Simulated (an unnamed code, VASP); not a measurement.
## Two plane-wave programs on Te2Mo

```
Te Mo
1.0
     3.46655    0.00000    0.00000
    -1.73327    3.00212    0.00000
     0.00000    0.00000   17.51981
Te Mo
2 1
Cartesian
  0.0000 2.0014 15.7246
  0.0000 2.0014 1.7952
  0.0000 0.0000 0.0900
```

Alike in both runs: task single point; functional LDA; k mesh 12 × 12 × 2; occupations gaussian, width 0.05 eV; no spin polarisation.

```csv
,VASP,unnamed code
version,VASP 6.6.1,unnamed code
potentials or method,"VASP PAW LDA potentials, release 64 (Te, Mo_sv)","scalar-relativistic, plane waves, PAW"
plane-wave cutoff (eV),520,420
valence electrons in the cell,26,46
```

VASP gave:

| Property | Result |
| --- | --- |
| gap on the k mesh at the Fermi level (eV) | 1.25 |
| least direct gap on the mesh (eV) | 1.25 |
| rms of the force components (eV/Å) | 0.861 |

**Question.** Which values does the unnamed code return?

**Answer.** gap on the k mesh at the Fermi level (eV): 1.25; least direct gap on the mesh (eV): 1.25; rms of the force components (eV/Å): 0.849.

LDA's correlation is that of Perdew and Zunger in VASP and of Perdew and Wang (1992) in the unnamed code. Atom by atom the forces differ by 0.029 eV/Å (rms over components). VASP's potentials hold 26 valence electrons a cell and the unnamed code's 46, so a difference there can come from the potentials and not from the codes.

Neither program's run includes spin-orbit coupling.

How long it took:

- unnamed code: 33 s of wall time on 1 thread of an AMD EPYC (Zen 3), started by `dft run input.yaml --threads 1 --pin off --max-ram 2560MiB --backend cpu --events-out ev --progress --plain --runs-dir out`.

Each time is that of a single run on a host shared with other jobs, which can slow it. A run may also have computed things that aren't shown. The unnamed code was a development build. These times show the scale of the cost.
